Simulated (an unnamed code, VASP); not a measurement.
**Two plane-wave programs on Li**

INCAR

```
  PREC = Accurate
  ENCUT = 600
  EDIFF = 1E-6
  ISMEAR = -1
  SIGMA = 0.05
  LREAL = F
  LASPH = T
  NELM = 60
  ALGO = Normal
  ISIF = 3
  LWAVE = F
  LCHARG = F
  GGA = RP
  IVDW = 12
  IBRION = 2
  NSW = 60
  EDIFFG = -0.01
```

The input KPOINTS:

```
Automatic mesh
0
Gamma
  11 11 11
```

The input POSCAR:

```
Li
1.0
   -1.7546500000      1.7546500000      1.7546500000
    1.7546500000     -1.7546500000      1.7546500000
    1.7546500000      1.7546500000     -1.7546500000
Li
1
Direct
    0.0000000000      0.0000000000      0.0000000000
```

input.yaml

```yaml
crystal:
  lattice:
    - [-1.75465, 1.75465, 1.75465]
    - [1.75465, -1.75465, 1.75465]
    - [1.75465, 1.75465, -1.75465]
  atoms:
    - { symbol: Li, position: [0.0, 0.0, 0.0] }
hamiltonian:
  xc: rpbe
  pseudopotentials: { kind: paw }
  dispersion: d3bj
kpoints:
  mp_grid: { grid: [11, 11, 11] }
scf:
  occupations: { method: fermi_dirac, width: 0.05 }
output:
  forces: true
  stress: true
relax:
  f_tol: 0.01
  max_steps: 40
  cell: { stress_tol: 0.05 }
```

Alike in both runs: task relaxation of cell and atoms; functional RPBE; dispersion D3(BJ); k mesh 11 × 11 × 11; occupations fermi-dirac, width 0.05 eV; no spin polarisation.

|  | VASP | unnamed code |
| --- | --- | --- |
| version | VASP 6.6.1 | unnamed code |
| potentials or method | VASP PAW PBE potentials, release 64 (Li_sv) | unnamed-code PAW |
| plane-wave cutoff (eV) | 600 | 420 |
| valence electrons in the cell | 3 | 3 |

|  | VASP | unnamed code | unnamed code less VASP |
| --- | --- | --- | --- |
| relaxed volume (Å³/atom) | 11.94 | 11.93 | -0.005 |
| relaxed cell length with the largest relative difference (Å) | 2.494 | 2.493 | -0.0003 |

VASP's potentials were made for PBE, not for RPBE.

Noted on VASP's run: the cutoff is short for stress, so the pressure is rough; the volume moved by over 15 %. Noted on the unnamed code's run: the potentials were made for another functional, which shifts forces and pressure; the volume moved by over 15 %; the plane-wave basis is chosen anew once the cell has moved, so the energies of steps on either side of that aren't comparable.

Cost of the runs:

- unnamed code: 0.77 s of wall time on 2 threads of an AMD EPYC 9B45 (Zen 5), started by `dft run input.yaml --threads 2 --pin off --max-ram 5120MiB --backend cpu --events-out ev --progress --plain --runs-dir out`.

Each time is that of a single run on a shared host, so it is rough. The unnamed code's time covers its whole relaxation, of 7 steps. The unnamed code was a development build.
